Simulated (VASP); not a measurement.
# Si8O15 (a cell with a defect) (vacancy hop of O) in VASP: a series of runs, part 2 of 2

VASP 6.6.1. Earlier steps stand in the parts before.

**3. Single point, PBE**

INCAR reads:

```
ALGO     = Normal         # electronic algorithm
EDIFF    = 1E-6           # SCF threshold, eV
ENCUT    = 520            # plane-wave cutoff, eV
GGA      = PE             # functional
GGA_COMPAT= F            
ISIF     = 2              # what is computed and relaxed
ISMEAR   = -1             # smearing method
LASPH    = T              # aspherical terms in the spheres
LCHARG   = F              # write CHGCAR
LREAL    = F              # projectors in reciprocal space
LWAVE    = F              # write WAVECAR
NBANDS   = 78             # bands
NELECT   = 120.0        
NELM     = 120            # most SCF steps
PREC     = Accurate       # precision mode
SIGMA    = 0.01           # smearing width, eV
```

KPOINTS reads:

```
k-points
0
Gamma
  1 1 1
```

POSCAR reads:

```
Si8O15
1.0
    0.0000000000      5.0813926900      7.0944098900
    5.0813926900      0.0000000000      7.0944098900
    5.0813926900      5.0813926900      0.0000000000
Si O
8 15
Direct
    0.2423573892      0.2596063231      0.4593961655
    0.7655488790      0.7453130557      0.9359473588
    0.0647764881      0.6749832425      0.1397642436
    0.5820376241      0.1681698650      0.6168909191
    0.3847908642      0.9001604967      0.2849802795
    0.9396092049      0.3180733751      0.8750097466
   -0.0096013220      0.0073469300      0.2970568613
    0.5055369334      0.4302738226      0.8808758403
    0.1106136705      0.2091649556      0.6788643235
    0.5938871042      0.7388478591      0.1541063913
    0.4784830938      0.3401568478      0.7572005693
    0.9672217789      0.8593640079      0.2489831776
    0.4138561425      0.2667365498      0.4839046175
    0.9216725639      0.7581300077      0.9846315606
    0.2074106942      0.8667772039      0.3876469483
    0.7234671610      0.3545805596      0.8863370305
    0.0273365181      0.1597795752      0.0870339730
    0.3747547220      0.0664564704      0.3344340207
    0.8878095997      0.5403710517      0.8470276290
    0.3035815986      0.6055229527      1.0020948556
    0.7930387249      0.1410429555      0.4663943727
    0.0909008949      0.4710277262      0.3102280289
    0.6238152399      0.9546411437      0.7775549830
```

Potentials or basis: VASP PAW PBE potentials, release 64 (Si, O).

Launch:

```
$ cat potpaw_PBE.64/Si/POTCAR potpaw_PBE.64/O/POTCAR > POTCAR
$ mpirun -np 1 vasp_gam > vasp.out
```

OUTCAR:

```text
EDIFF = 1E-6
   ENCUT = 520
   GGA = PE
   ISIF = 2
   ISMEAR = -1
   LASPH = T
   LREAL = F
   NELECT = 120.0
   NELM = 120
   PREC = Accurate

 ion  position               nearest neighbor table
   1  0.242  0.260  0.459-   9 1.61  22 1.62  13 1.62  18 1.67   6 3.02   3 3.08   4 3.10   5 3.12

   2  0.766  0.745  0.936-  19 1.61  14 1.62  23 1.62  10 1.68   5 3.02   3 3.10   4 3.11   6 3.12

   3  0.065  0.675  0.140-  12 1.62  14 1.62  22 1.62  20 1.68   8 3.06   1 3.08   2 3.10   7 3.12

   4  0.582  0.168  0.617-  21 1.62  23 1.62  13 1.62  11 1.67   7 3.04   1 3.10   2 3.11   8 3.13

   5  0.385  0.900  0.285-  18 1.57  10 1.57  15 1.58   7 2.88   2 3.02   1 3.12
   6  0.940  0.318  0.875-  19 1.61   9 1.62  17 1.63  16 1.66   1 3.02   7 3.08   2 3.12
   7  0.990  0.007  0.297-  21 1.61  12 1.61  17 1.63  15 1.67   5 2.88   4 3.04   6 3.08   3 3.12

   8  0.506  0.430  0.881-  16 1.56  11 1.57  20 1.57   3 3.06   4 3.13
   9  0.111  0.209  0.679-   1 1.61   6 1.62
  10  0.594  0.739  0.154-   5 1.57   2 1.68
  11  0.478  0.340  0.757-   8 1.57   4 1.67
  12  0.967  0.859  0.249-   7 1.61   3 1.62
  13  0.414  0.267  0.484-   4 1.62   1 1.62
  14  0.922  0.758  0.985-   3 1.62   2 1.62
  15  0.207  0.867  0.388-   5 1.58   7 1.67
  16  0.723  0.355  0.886-   8 1.56   6 1.66
  17  0.027  0.160  0.087-   6 1.63   7 1.63
  18  0.375  0.066  0.334-   5 1.57   1 1.67
  19  0.888  0.540  0.847-   6 1.61   2 1.61
  20  0.304  0.606  0.002-   8 1.57   3 1.68
  21  0.793  0.141  0.466-   7 1.61   4 1.62
  22  0.091  0.471  0.310-   1 1.62   3 1.62
  23  0.624  0.955  0.778-   4 1.62   2 1.62

  LATTYP: Found a body centered tetragonal cell.
 ALAT       =     7.1861744579
 C/A-ratio  =     1.9744608015

  Lattice vectors:

 A1 = (  -5.0813926900,   0.0000000000,   7.0944098900)
 A2 = (   5.0813926900,   0.0000000000,   7.0944098900)
 A3 = (   0.0000000000,   5.0813926900,  -7.0944098900)

Analysis of symmetry for initial positions (statically):
=====================================================================
 Subroutine PRICEL returns:
 Original cell was already a primitive cell.

 Routine SETGRP: Setting up the symmetry group for a
 body centered tetragonal supercell.

 Subroutine GETGRP returns: Found  1 space group operations
 (whereof  1 operations were pure point group operations)
 out of a pool of 16 trial point group operations.

The static configuration has the point symmetry C_1 .

Analysis of symmetry for dynamics (positions and initial velocities):
=====================================================================
 Subroutine PRICEL returns:
 Original cell was already a primitive cell.

 Routine SETGRP: Setting up the symmetry group for a
 body centered tetragonal supercell.

 Subroutine GETGRP returns: Found  1 space group operations
 (whereof  1 operations were pure point group operations)
 out of a pool of 16 trial point group operations.

The dynamic configuration has the point symmetry C_1 .

 Subroutine INISYM returns: Found  1 space group operations
 (whereof  1 operations are pure point group operations),
 and found     1 'primitive' translations

[... 87 lines left out ...]
 ===========================================

 Found      1 irreducible k-points:

 Following reciprocal coordinates:
            Coordinates               Weight
  0.000000  0.000000  0.000000      1.000000
   k-points           NKPTS =      1   k-points in BZ     NKDIM =      1   number of bands    NBANDS=     78
   number of dos      NEDOS =    301   number of ions     NIONS =     23
   total plane-waves  NPLWV = 264600
   dimension x,y,z NGX =    70 NGY =   70 NGZ =   54
   dimension x,y,z NGXF=   140 NGYF=  140 NGZF=  108
   ions per type =               8  15
   NGX,Y,Z   is equivalent  to a cutoff of  13.34, 13.34, 12.49 a.u.
   NGXF,Y,Z  is equivalent  to a cutoff of  26.67, 26.67, 24.98 a.u.
 SYSTEM =  unknown system
   PREC   = accura    normal or accurate (medium, high low for compatibility)
   ISTART =      0    job   : 0-new  1-cont  2-samecut
   ICHARG =      2    charge: 1-file 2-atom 10-const
   ISPIN  =      1    spin polarized calculation?
   LNONCOLLINEAR =      F non collinear calculations
   LSORBIT =      F    spin-orbit coupling
   LASPH  =      T    aspherical Exc in radial PAW
   ENCUT  =  520.0 eV  38.22 Ry    6.18 a.u.  16.23 16.23 13.36*2*pi/ulx,y,z
   NELM   =    120;   NELMIN=  2; NELMDL= -5     # of ELM steps
   EDIFF  = 0.1E-05   stopping-criterion for ELM
   LREAL  =      F    real-space projection
   EDIFFG = 0.1E-04   stopping-criterion for IOM
   NSW    =      0    number of steps for IOM
   IBRION =     -1    ionic relax: 0-MD 1-quasi-New 2-CG
   NFREE  =      0    steps in history (QN), initial steepest desc. (CG)
   ISIF   =      2    stress and relaxation
   ISYM   =      2    0-nonsym 1-usesym 2-fastsym
   POTIM  = 0.5000    time-step for ionic-motion
   TEBEG  =    0.0;   TEEND  =   0.0 temperature during run
   PSTRESS=    0.0 pullay stress
   NELECT =     120.0000    total number of electrons
   NUPDOWN=      -1.0000    fix difference up-down
   EMIN   =  10.00;   EMAX   =-10.00  energy-range for DOS
   EFERMI =   0.00;   METHOD = LEGACY
   ISMEAR =    -1;   SIGMA  =   0.01  broadening in eV -4-tet -1-fermi 0-gaus
   EFERMI_NEDOS =   21; number of points for ismear=-14 and -15
   IALGO  =     38    algorithm
   IMIX   =      4    mixing-type and parameters
     AMIX     =   0.40;   BMIX     =  1.00
     AMIX_MAG =   1.60;   BMIX_MAG =  1.00
  volume/ion in A,a.u.               =      15.93       107.49
  Fermi-wavevector in a.u.,A,eV,Ry     =   1.128491  2.132538 17.326900  1.273491
  Thomas-Fermi vector in A             =   2.265181
   LORBIT       =      0    0 simple, 1 ext, 2 COOP (PROOUT), +10 PAW based schemes
   GGA     = PE    functional components
   LHFCALC =     F    Hartree Fock is set to
   AEXX    =    0.0000 exact exchange contribution
   IVDW    =     0    specifies the selected vdW correction
   LEPSILON=     F    determine dielectric tensor
   LRPA    =     F    only Hartree local field effects (RPA)
 non-spin polarized calculation
  energy-cutoff  :      520.00
  volume of cell :      366.36
 maximum number of plane-waves:      4932
 NGX is ok and might be reduce to    70
   NGX = 33   NGY = 33   NGZ = 27

 number of electron     120.0000002 magnetization

 Free energy of the ion-electron system (eV)
  ---------------------------------------------------
  ext. energy  EPLUGINS =         0.00000000
  ---------------------------------------------------
  free energy    TOTEN  =      -181.92934589 eV

  energy without entropy =     -181.92934589  energy(sigma->0) =     -181.92934589

 E-fermi :  -0.3374     XC(G=0):  -7.8375

 val. band max:       -0.6112151512   @ k =   0.0000   0.0000   0.0000
 cond. band min:       3.5744069481   @ k =   0.0000   0.0000   0.0000
 fundamental gap:      4.1856220993
 Fermi energy:        -0.3374438987

 k-point     1 :       0.0000    0.0000    0.0000
  band No.  band energies     occupation
      1     -19.9626      2.00000
      2     -19.5983      2.00000
      3     -19.1543      2.00000
      4     -19.1089      2.00000
      5     -19.0871      2.00000
      6     -19.0531      2.00000
[... 64 lines left out ...]
     71       8.8379      0.00000
     72       8.8624      0.00000
 [bands above 72 left out]

------------------------ aborting loop because EDIFF is reached ----------------------------------------

  FORCE on cell =-STRESS in cart. coord.  units (eV):
  Direction    XX          YY          ZZ          XY          YZ          ZX
  --------------------------------------------------------------------------------------
  -------------------------------------------------------------------------------------
  Total      -12.4241368    -13.6953865    -11.3541144     -0.0012877     -1.3968946     -1.2131085
  in kB      -54.3331667    -59.8925890    -49.6537507     -0.0056314     -6.1088918     -5.3051593
  external PRESSURE =     -54.6265021 kB  Pullay stress =       0.0000000 kB

 VOLUME and BASIS-vectors are now :
 -----------------------------------------------------------------------------
  energy-cutoff  :      520.00
  volume of cell :      366.36
      direct lattice vectors                 reciprocal lattice vectors
     0.000000000  5.081392690  7.094409890    -0.098398221  0.098398221  0.070478025
     5.081392690  0.000000000  7.094409890     0.098398221 -0.098398221  0.070478025
     5.081392690  5.081392690  0.000000000     0.098398221  0.098398221 -0.070478025

 POSITION                                       TOTAL-FORCE (eV/Angst)
 -----------------------------------------------------------------------------------
      3.65353      3.56589      3.56114        -0.040136     -0.003739     -0.003944
      8.54314      8.64597     10.71867        -0.016631     -0.007831     -0.007874
      4.14005      1.03935      5.24816         0.017902     -0.021324      0.020806
      3.98920      6.09223      5.32228         0.042877     -0.022900      0.010501
      6.02217      3.40337      9.11597        -0.005716      0.015260      0.006677
      6.06252      9.22079      8.92252        -0.012771     -0.015114     -0.021785
[... 15 lines left out ...]
      3.96987      2.03829      3.98655        -0.005671      0.004304      0.007047
      8.80197      7.12091     11.19822         0.007322      0.008295      0.006987
 -----------------------------------------------------------------------------------
    total drift:                               -0.000496      0.000318      0.000961

  FREE ENERGIE OF THE ION-ELECTRON SYSTEM (eV)
  ---------------------------------------------------
  free  energy   TOTEN  =      -181.9293458877 eV

  energy  without entropy=     -181.9293458877  energy(sigma->0) =     -181.92934589
```

Wall time 69 s (1 thread of Intel Xeon Platinum 8488C (Sapphire Rapids), shared host); peak memory 0.53 GiB.

What came out:

- Free energy: -181.9293 eV
- Largest force: 0.058 eV/Å

Forces in eV/Å, atoms in the order of the input:
```
Si  -0.040 -0.004 -0.004
Si  -0.017 -0.008 -0.008
Si   0.018 -0.021  0.021
Si   0.043 -0.023  0.011
Si  -0.006  0.015  0.007
Si  -0.013 -0.015 -0.022
Si   0.020  0.021  0.000
Si  -0.007  0.004  0.027
O   -0.001 -0.002  0.007
O   -0.040  0.007  0.030
O   -0.048 -0.002 -0.019
O   -0.009  0.006  0.010
O   -0.003  0.004 -0.009
O   -0.002  0.004 -0.011
O    0.007 -0.022 -0.040
O   -0.004  0.033  0.038
O    0.000  0.002 -0.009
O    0.049 -0.001  0.015
O    0.007  0.003 -0.011
O    0.044 -0.016 -0.034
O   -0.001  0.002 -0.011
O   -0.006  0.004  0.007
O    0.007  0.008  0.007
```

Levels at points of the mesh, in eV from the Fermi level:
| k point | band 58 | band 59 | band 60 | band 61 | band 62 | band 63 |
| --- | --- | --- | --- | --- | --- | --- |
| (0.00, 0.00, 0.00) | -0.58 | -0.49 | -0.27 | 3.91 | 5.31 | 5.45 |

Caveat: the k points lie up to 0.98 Å⁻¹ apart; the cell carries a net charge on a neutralising background, which shifts energy and pressure; the cell is charged against a uniform background, so pressure and absolute levels hang on convention.

**4. Single point, PBE**

INCAR reads:

```
SYSTEM = Si8O15
PREC = Accurate ; ENCUT = 520
EDIFF = 1E-6 ; ISMEAR = -1
SIGMA = 0.01 ; LREAL = .False.
LASPH = .True. ; NELM = 120
ALGO = Normal ; ISIF = 2
LWAVE = .False. ; LCHARG = .False.
GGA = PE ; NBANDS = 78
NELECT = 120.0 ; GGA_COMPAT = .False.
```

KPOINTS reads:

```
Automatic mesh
0
Gamma
  1 1 1
  0 0 0
```

POSCAR reads:

```
Si8O15
1.0
    0.0000000000      5.0813926900      7.0944098900
    5.0813926900      0.0000000000      7.0944098900
    5.0813926900      5.0813926900      0.0000000000
Si O
8 15
Direct
    0.2479037867      0.2538504436      0.4569716037
    0.7673996656      0.7426164596      0.9414725091
    0.0872346862      0.6604736927      0.1200687613
    0.5656042588      0.1743723051      0.6414506124
    0.5049808892      0.8083147290      0.3793487324
    0.9243040684      0.3291332553      0.8637986057
   -0.0872554844      0.0526384615      0.2637259634
    0.5004808267      0.4917804871      0.8124959947
    0.1032095944      0.2176737258      0.6727048081
    0.6312953572      0.7084195076      0.1805932019
    0.4696638865      0.3522946524      0.7588872097
    0.9627677957      0.8483196672      0.2492333250
    0.4167046460      0.2586265206      0.4913414586
    0.9393425828      0.7475658983      0.9681462061
    0.5034844769      0.6663844878      0.5996101168
    0.7173624544      0.3490234399      0.8907907289
    0.0074264766      0.1674952629      0.0853379618
    0.3813650969      0.0498213465      0.3482464896
    0.8737330677      0.5497970520      0.8403775213
    0.3086283663      0.6193397909      0.9899730372
    0.7885216940      0.1289348987      0.4767137300
    0.1087246590      0.4602955415      0.2954057498
    0.6097085477      0.9603387265      0.8027219680
```

Launch:

```
$ cat potpaw_PBE.64/Si/POTCAR potpaw_PBE.64/O/POTCAR > POTCAR
$ mpirun -np 1 vasp_gam > vasp.out
```

It took 72 s on 1 thread of Intel Xeon Platinum 8488C (Sapphire Rapids), shared host; peak memory 0.53 GiB.

The run converged. Its results:

| Quantity | Value |
| --- | --- |
| Free energy | -181.9294 eV |
| Largest force | 0.065 eV/Å |

Forces on the atoms (eV/Å):
```
Si  -0.040 -0.029 -0.019
Si  -0.010 -0.027 -0.032
Si   0.046 -0.014  0.014
Si   0.007 -0.008  0.012
Si   0.012  0.006 -0.017
Si  -0.017  0.037 -0.003
Si  -0.013  0.030 -0.011
Si   0.018 -0.019  0.021
O   -0.002 -0.004  0.010
O   -0.045 -0.022  0.035
O   -0.012  0.002  0.013
O   -0.038 -0.008 -0.010
O   -0.005  0.013 -0.015
O   -0.002  0.014 -0.006
O    0.005  0.035 -0.049
O   -0.002  0.000  0.012
O   -0.006 -0.032  0.041
O    0.056 -0.001  0.023
O    0.001  0.006 -0.007
O   -0.008 -0.001 -0.002
O    0.055  0.005 -0.034
O   -0.003  0.009  0.012
O    0.002  0.007  0.011
```

Levels at points of the mesh, in eV from the Fermi level:
| k point | band 58 | band 59 | band 60 | band 61 | band 62 | band 63 |
| --- | --- | --- | --- | --- | --- | --- |
| (0.00, 0.00, 0.00) | -0.59 | -0.50 | -0.28 | 3.90 | 5.27 | 5.44 |

Caveat: the k points lie up to 0.98 Å⁻¹ apart; the cell carries a net charge on a neutralising background, which shifts energy and pressure; the cell is charged against a uniform background, so pressure and absolute levels hang on convention.
